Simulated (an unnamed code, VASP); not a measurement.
## One calculation of ZnO, two programs

```
CELL_PARAMETERS angstrom
6.50949 0.00000 0.00000
0.00000 5.25642 0.00000
0.00000 0.00000 25.26825
ATOMIC_POSITIONS crystal
Zn 0.50000 0.99838 0.31660
Zn 0.00000 0.99838 0.31660
Zn 0.75000 0.49838 0.35379
Zn 0.25000 0.49838 0.35379
Zn 0.75000 0.99838 0.42815
Zn 0.25000 0.99838 0.42815
Zn 0.00169 0.49659 0.46337
Zn 0.49833 0.49644 0.46336
Zn 0.00070 0.00007 0.54193
Zn 0.49910 0.99986 0.54204
Zn 0.25001 0.48009 0.57469
Zn 0.74980 0.46204 0.56128
O 0.50000 0.61952 0.31660
O 0.00000 0.61952 0.31660
O 0.75000 0.11952 0.35379
O 0.25000 0.11952 0.35379
O 0.75000 0.61952 0.42815
O 0.25000 0.61952 0.42815
O 0.00021 0.11815 0.46474
O 0.49981 0.11804 0.46477
O 0.00270 0.61918 0.53933
O 0.49699 0.61914 0.53931
O 0.24990 0.11743 0.57742
O 0.75000 0.11384 0.57623
```

Alike in both runs: task single point; functional PBE; dispersion D3(BJ); k mesh 3 × 3 × 1; occupations gaussian, width 0.05 eV; no spin polarisation.

```csv
,VASP,unnamed code
version,VASP 6.6.1,unnamed code
potentials or method,"VASP PAW PBE potentials, release 64 (Zn, O)","scalar-relativistic, plane waves, PAW"
plane-wave cutoff (eV),520,420
valence electrons in the cell,216,216
```

|  | VASP | unnamed code | unnamed code less VASP |
| --- | --- | --- | --- |
| gap on the k mesh at the Fermi level (eV) | 0.64 | 0.66 | +0.023 |
| least direct gap on the mesh (eV) | 0.64 | 0.66 | +0.023 |
| rms of the force components (eV/Å) | 0.427 | 0.436 | +0.0093 |

Run times:

|  | VASP | unnamed code |
| --- | --- | --- |
| wall time | not given | 12 s |
| run on | 1 core | 4 threads |
| processor | Intel Xeon 8259CL | Intel Xeon 6975P-C (Granite Rapids) |
| launch command | `mpirun -np 1 vasp_std > vasp.out` | `dft run input.yaml --threads 4 --pin off --max-ram 10240MiB --backend cpu --events-out ev --progress --plain --runs-dir out` |

Each run was timed once on a shared host, so it is rough. A time includes anything else that the run computed. The unnamed code was a development build.
